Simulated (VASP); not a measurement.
The system is MoS2, a slab with vacuum.

```
CELL_PARAMETERS angstrom
3.18454 0.00000 0.00000
-1.59227 2.75789 0.00000
0.00000 0.00000 21.67053
ATOMIC_POSITIONS crystal
Mo 0.66667 0.33333 0.14884
Mo 0.33333 0.66667 0.85116
S 0.33333 0.66667 0.22037
S 0.66667 0.33333 0.92275
S 0.33333 0.66667 0.07725
S 0.66667 0.33333 0.77963
```

Base run:

| Item | Value |
| --- | --- |
| Program | VASP 6.6.1 |
| Functional | LDA |
| Potentials or basis | VASP PAW LDA potentials, release 64 (Mo_sv, S) |
| Cutoff | 500 eV |
| k mesh | 7 × 7 × 1 |
| Occupations | methfessel-paxton, width 0.1 eV |
| Spin | no spin polarisation |

Its results: band gap on the k mesh 1.47 eV (least direct gap 2.11 eV); largest force 0.363 eV/Å.

After a change of settings the same cell gave: band gap on the k mesh 1.24 eV (least direct gap 1.64 eV); largest force 0.358 eV/Å. Which change was it?
A. k mesh from 7 × 7 × 1 to 5 × 5 × 1
B. k mesh from 7 × 7 × 1 to 4 × 4 × 1
C. k mesh from 7 × 7 × 1 to 6 × 6 × 1

C.

Caveats: there is no dipole correction, which matters where the two faces differ.

Time and hardware: 4 timed runs behind this (LDA single point; inputs of 6 atoms) needed 20 to 63 s of wall time each, on one MPI rank of Intel Xeon 8481C. Launch command: `mpirun -np 1 vasp_std > vasp.out`. The hosts were shared with other jobs.
